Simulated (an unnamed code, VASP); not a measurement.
## Two plane-wave programs on ZrO2

File POSCAR:

```
ZrO2
1.0
    0.0000000000      2.5447135874      2.5447135874
    2.5447135874      0.0000000000      2.5447135874
    2.5447135874      2.5447135874      0.0000000000
Zr O
1 2
Direct
    0.0000000000      0.0000000000      0.0000000000
    0.2500000000      0.2500000000      0.2500000000
    0.7500000000      0.7500000000      0.7500000000
```

Contents of INCAR.step1:

```
SYSTEM = ZrO2
PREC = Accurate ; ENCUT = 660
ISMEAR = 0 ; SIGMA = 0.01
LREAL = .FALSE. ; LASPH = .TRUE.
NELM = 120 ; NBANDS = 19
GGA = PE ; ALGO = Normal
EDIFF = 1E-5 ; LWAVE = .TRUE.
LCHARG = .FALSE. ; GGA_COMPAT = .FALSE.
```

INCAR.step2

```
SYSTEM = ZrO2
PREC = Accurate ; ENCUT = 660
EDIFF = 1E-6 ; ISMEAR = 0
SIGMA = 0.01 ; LREAL = .FALSE.
LASPH = .TRUE. ; NELM = 120
ALGO = Normal ; ISIF = 2
LWAVE = .FALSE. ; LCHARG = .FALSE.
METAGGA = R2SCAN ; LMIXTAU = .TRUE.
NBANDS = 19 ; ISTART = 1
GGA_COMPAT = .FALSE.
```

KPOINTS

```
Automatic mesh
0
G
  8 8 8
  0 0 0
```

Input for the unnamed code:

```yaml
crystal:
  lattice:
    - [0.0, 2.5447135874, 2.5447135874]
    - [2.5447135874, 0.0, 2.5447135874]
    - [2.5447135874, 2.5447135874, 0.0]
  atoms:
    - { symbol: Zr, position: [0.0, 0.0, 0.0] }
    - { symbol: O, position: [0.25, 0.25, 0.25] }
    - { symbol: O, position: [0.75, 0.75, 0.75] }
kpoints:
  mp_grid: { grid: [8, 8, 8] }
  band_path:
    path:
      - [0.0, 0.0, 0.0]
      - [0.5, 0.0, 0.5]
      - [0.625, 0.25, 0.625]
      - [0.375, 0.375, 0.75]
      - [0.5, 0.5, 0.5]
      - [0.5, 0.25, 0.75]
    npoints: 1
hamiltonian:
  xc: r2scan
scf:
  occupations: { method: fixed }
  n_extra_bands: 4
output:
  forces: true
  stress: true
  eigenvalues: true
```

Alike in both runs: task single point; functional r2SCAN; k mesh 8 × 8 × 8; no spin polarisation.

|  | VASP | unnamed code |
| --- | --- | --- |
| version | VASP 6.6.1 | unnamed code |
| potentials or method | VASP PAW PBE potentials, release 64 (Zr_sv, O) | plane waves, PAW |
| plane-wave cutoff (eV) | 660 | 500 |
| occupations | gaussian, width 0.01 eV | fixed |
| valence electrons in the cell | 24 | 24 |

|  | VASP | unnamed code | unnamed code less VASP |
| --- | --- | --- | --- |
| gap on the k mesh at the Fermi level (eV) | 3.87 | 3.89 | +0.013 |
| pressure (GPa) | 0.0 | 0.0 | -0.01 |

VASP's potentials were made for PBE, not for r2SCAN.

How long it took:

- unnamed code: 5.1 s of wall time on 2 threads (processor not recorded), started by `dft run input.yaml --threads 2 --pin off --max-ram 2211MiB --backend cpu --events-out ev --progress --plain --runs-dir out`.

Each time is that of a single run on a host shared with other jobs, which can slow it. A time includes anything else that the run computed. The unnamed code was a development build. These times show the scale of the cost.
